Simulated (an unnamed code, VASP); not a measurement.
## ScAl2Sb2As: VASP beside the unnamed code

Contents of INCAR:

```
SYSTEM = ScAl2Sb2As
PREC = Accurate
ENCUT = 520
EDIFF = 1E-6
ISMEAR = 0
SIGMA = 0.1
LREAL = .FALSE.
LASPH = .TRUE.
NELM = 150
ALGO = Normal
ISIF = 2
LWAVE = .FALSE.
LCHARG = .FALSE.
ISPIN = 2
MAGMOM = 1 0 0 0 0 0
LORBIT = 11
LMAXMIX = 4
GGA = PE
NBANDS = 29
```

KPOINTS

```
Automatic mesh
0
G
  6 6 4
  0 0 0
```

Contents of POSCAR:

```
ScAl2Sb2As
1.0
    5.1844120505      0.0000000000      0.0000000000
   -2.5922060252      4.4898325394      0.0000000000
    0.0000000000      0.0000000000      5.5864048130
Sc Al Sb As
1 2 2 1
Direct
    0.0000000000      0.0000000000      0.5000000000
    0.6666666667      0.3333333333      0.7796918777
    0.3333333333      0.6666666667      0.2203081223
    0.6666666667      0.3333333333      0.2738966567
    0.3333333333      0.6666666667      0.7261033433
    0.0000000000      0.0000000000      0.0000000000
```

Input for the unnamed code:

```yaml
crystal:
  lattice:
    - [5.1844120505, 0.0, 0.0]
    - [-2.5922060252, 4.4898325394, 0.0]
    - [0.0, 0.0, 5.586404813]
  atoms:
    - { symbol: Sc, position: [0.0, 0.0, 0.5], spin: 1.0 }
    - { symbol: Al, position: [0.6666666667, 0.3333333333, 0.7796918777] }
    - { symbol: Al, position: [0.3333333333, 0.6666666667, 0.2203081223] }
    - { symbol: Sb, position: [0.6666666667, 0.3333333333, 0.2738966567] }
    - { symbol: Sb, position: [0.3333333333, 0.6666666667, 0.7261033433] }
    - { symbol: As, position: [0.0, 0.0, 0.0] }
basis:
  ecutwfc: 420
kpoints:
  mp_grid: { grid: [6, 6, 4] }
hamiltonian:
  xc: pbe
scf:
  occupations: { method: gaussian, width: 0.1 }
  lower_state_search: "off"
output:
  forces: true
  stress: true
  eigenvalues: true
  populations: true
magnetization:
  spin_polarized: true
```

Change from the starting cell: species swapped into the LiYbCu2P2 type (P-3m1, No. 164).

Alike in both runs: task single point; functional PBE; k mesh 6 × 6 × 4; occupations gaussian, width 0.1 eV; collinear spin.

```csv
,VASP,unnamed code
version,VASP 6.6.1,unnamed code
potentials or method,"VASP PAW PBE potentials, release 64 (Sc_sv, Al, Sb, As)","scalar-relativistic, plane waves, PAW"
plane-wave cutoff (eV),520,420
valence electrons in the cell,32,62
```

```tsv
	VASP	unnamed code	unnamed code less VASP
gap on the k mesh at the Fermi level (eV)	none	none	-
pressure (GPa)	0.0	-0.1	-0.13
traceless stress, the component that is largest in VASP (GPa)	-0.02	-0.12	-0.093
rms of the force components (eV/Å)	0.003	0.005	+0.0011
net moment per atom (μB)	0.00	0.00	0.000
```

Atom by atom the forces differ by 0.001 eV/Å (rms over components). A gap of «none» marks a metal or a gap that the smearing closes. VASP's potentials hold 32 valence electrons a cell and the unnamed code's 62, so a difference there can come from the potentials and not from the codes. The unnamed code's warnings: seeded moment not kept.

Spin-orbit coupling is off throughout.

Run times:

- unnamed code: 13 s of wall time on 1 thread of an Intel Xeon Gold 6455B (Sapphire Rapids), started by `dft run input.yaml --threads 1 --pin off --max-ram 2560MiB --backend cpu --events-out ev --progress --plain --runs-dir out`.

Each run was timed once on a host shared with other jobs, which can slow it. A time includes anything else that the run computed. The unnamed code was a development build.
